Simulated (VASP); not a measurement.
WS:

```
W S
1.0
     2.93448    0.00000    0.00000
     0.00000    2.93448    0.00000
     0.00000    0.00000    2.93448
W S
1 1
Cartesian
  0.0000 0.0000 0.0000
  1.4672 1.4672 1.4672
```

| Quantity | Value |
| --- | --- |
| Program | VASP 6.6.1 |
| Task | relaxation of cell and atoms |
| Functional | PBEsol |
| Potentials or basis | VASP PAW PBE potentials, release 64 (W_sv, S) |
| Cutoff | 500 eV |
| k mesh | 6 × 6 × 6 |
| Occupations | gaussian, width 0.1 eV |
| Spin | no spin polarisation |

At the start: pressure 13.6 GPa; volume 12.63 Å³/atom.

Where does the relaxation end?

Over 3 steps the energy falls by 23.4 meV/atom and the volume is 13.23 Å³/atom (+4.8 %); space group Pm-3m (No. 221, to 0.1 Å) before and after.

Step by step:
```
step  energy change (eV)  largest force (eV/Å)  pressure (GPa)  volume (Å³)
   1              0.0000                0.0000           13.57        25.27
   2              0.1847                0.0000          -22.59        29.39
   3             -0.0468                0.0000           -0.48        26.47
```

Final structure:
```
W S
1.0
     2.98024    0.00000    0.00000
     0.00000    2.98024    0.00000
     0.00000    0.00000    2.98024
W S
1 1
Direct
  0.00000 0.00000 0.00000
  0.50000 0.50000 0.50000
```

Caveat: the PAW data sets were made with another functional, which shifts forces and pressure a little.

Run time: the PBEsol cell relaxation behind this (2 atoms in its input) took 16 s of wall time on one MPI rank of Intel Xeon 8481C. Launch command: `mpirun -np 1 vasp_std > vasp.out`. The host was shared with other jobs, which can slow a run.
